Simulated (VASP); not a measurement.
A run of VASP 6.6.1 is set up as follows.

Contents of INCAR:

```
PREC = Accurate
ENCUT = 520
EDIFF = 1E-6
ISMEAR = 0
SIGMA = 0.1
LREAL = F
LASPH = T
NELM = 60
ALGO = Normal
ISIF = 2
LWAVE = F
LCHARG = F
LDIPOL = T
IDIPOL = 3
DIPOL = 0.5 0.5 0.318
GGA = PE
NBANDS = 47
```

KPOINTS

```
Automatic mesh
0
Gamma
  6 6 1
```

Contents of POSCAR:

```
Ti3H
1.0
    4.6039800811      0.0000000000      0.0000000000
   -2.3019900405      3.9871637087      0.0000000000
    0.0000000000      0.0000000000     22.4969948581
Ti H
6 2
Direct
    0.6666666667      0.3333333333      0.1778015253
    0.3333333333      0.6666666667      0.2195752601
    0.0000000000      0.0000000000      0.2613489950
    0.6666666667      0.3333333333      0.2980583739
    0.3333333333      0.6666666667      0.3304600279
    0.0000000000      0.0000000000      0.3776946615
    0.2863074238      0.7136925762      0.4403696992
    0.3803592429      0.6196407571      0.4403696992
```

Potentials or basis: VASP PAW PBE potentials, release 64 (Ti_sv, H).

The run is started by

```bash
$ cat potpaw_PBE.64/Ti_sv/POTCAR potpaw_PBE.64/H/POTCAR > POTCAR
$ mpirun -np 1 vasp_std > vasp.out
```

**Question.** What does it give for the band gap on the k mesh?

**Answer.** Zero (bands 37 and 38 overlap by 0.26 eV).

**Question.** Predict the largest force.

**Answer.** 1.380 eV/Å.

Forces on the atoms (eV/Å):
```
Ti   0.007 -0.004  0.076
Ti  -0.011  0.006  0.330
Ti  -0.012  0.007 -0.326
Ti  -0.001  0.001 -0.040
Ti  -0.012  0.007  0.751
Ti  -0.061  0.035 -0.558
H   -1.100  0.635 -0.103
H    1.190 -0.687 -0.130
```

Timing: the PBE single point behind this (8 atoms in its input) needed 6.7 min of wall time on one MPI rank of Intel Xeon 6975P-C (Granite Rapids). The host was shared, so the time is rough.
